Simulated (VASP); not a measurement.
The system is MnS.

```xyz
2
Lattice="0.0000 2.6045 2.6045 2.6045 0.0000 2.6045 2.6045 2.6045 0.0000" Properties=species:S:1:pos:R:3 pbc="T T T"
Mn    0.0000    0.0000    0.0000
S     2.6045    2.6045    2.6045
```

Base run:

| Item | Value |
| --- | --- |
| Program | VASP 6.6.1 |
| Functional | r2SCAN |
| Potentials or basis | VASP PAW PBE potentials, release 64 (Mn_pv, S) |
| Cutoff | 520 eV |
| k mesh | 9 × 9 × 9 |
| Occupations | fermi-dirac, width 0.05 eV |
| Spin | collinear spin, ferromagnetic start |
| Starting moments | [4.0, 0.0] μB |

Its results: pressure 0.4 GPa; net moment 4.98 μB per cell; site moments Mn +4.50; S +0.14 μB.

Problem. After a change of settings the same cell gave: pressure 12.7 GPa; net moment 4.86 μB per cell; site moments Mn +4.39; S +0.10 μB. Which change was it?
A. functional from r2SCAN to PBE exchange alone
B. functional from r2SCAN to LDA; potentials or basis from VASP PAW PBE potentials, release 64 (Mn_pv, S) to VASP PAW LDA potentials, release 64 (Mn_pv, S)
C. functional from r2SCAN to PBE-based screened hybrid with 35 % exact exchange; cutoff from 520 eV to 400 eV; k mesh from 9 × 9 × 9 to 5 × 5 × 5
D. functional from r2SCAN to PBE-based screened hybrid with 15 % exact exchange; cutoff from 520 eV to 400 eV; k mesh from 9 × 9 × 9 to 5 × 5 × 5

Solution. A.

Caveats: a cell with one magnetic atom can't hold antiferromagnetic order, which such compounds often take; the PAW data sets were made with another functional, which shifts forces and pressure a little (at least some runs); the cell stands under pressure (at least some runs).

Cost: 8 timed runs behind this (inputs of 2 atoms) took 48 s to 67 min of wall time each (median 90 s), on one MPI rank of various AMD EPYC and Intel Xeon processors. For example: LDA single point, 48 s; PBE single point (3 runs), 66 to 89 s each; r2SCAN single point, 3.2 min. Launch command: `mpirun -np 1 vasp_std > vasp.out`. This isn't a like-for-like benchmark. The hosts were shared with other jobs, which can slow a run.
